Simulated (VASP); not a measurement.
Set up this calculation in VASP 6.6.1, as the native input.

- Task: single point
- Functional: PBE
- Potentials or basis: VASP PAW PBE potentials, release 64 (I)
- Cutoff: 520 eV
- k mesh: 7 × 7 × 3
- Occupations: gaussian, width 0.012 eV
- Spin: no spin polarisation
- Dipole correction: no
- Further INCAR settings: ALGO = Normal; EDIFF = 1e-07; NBANDS = 22

The structure of I lies in POSCAR:

```
I
1.0
    3.6350350000     -2.3950200000      0.0000000000
    3.6350350000      2.3950200000      0.0000000000
    0.0000000000      0.0000000000      9.7934400000
I
4
Direct
    0.6493000000      0.3507000000      0.3844000000
    0.1493000000      0.8507000000      0.1156000000
    0.3507000000      0.6493000000      0.6156000000
    0.8507000000      0.1493000000      0.8844000000
```

These files were run (other wordings do the same):

INCAR

```
  ALGO = Normal
  EDIFF = 1E-7
  ENCUT = 520
  GGA = PE
  ISIF = 2
  ISMEAR = 0
  LASPH = True
  LCHARG = False
  LREAL = False
  LWAVE = False
  NBANDS = 22
  NELM = 60
  PREC = Accurate
  SIGMA = 0.012
```

KPOINTS

```
k-points
0
Gamma
  7 7 3
```

Potentials or basis: VASP PAW PBE potentials, release 64 (I).

Command:

```console
$ cat potpaw_PBE.64/I/POTCAR > POTCAR
$ mpirun -np 1 vasp_std > vasp.out
```

It gave:

* Pressure: 1.7 GPa
* Largest force: 0.844 eV/Å
* Band gap on the k mesh: 1.33 eV (least direct gap 1.41 eV)

Caveat: this functional lacks dispersion, which holds the molecules together, so the pressure and a relaxed volume are unreliable; spin-orbit coupling is left out, which moves the levels of the heavy elements.

Run time: 49 s on 1 thread of Intel(R) Xeon(R) 6975P-C (Granite Rapids) (shared host), peak memory 0.3 GiB.
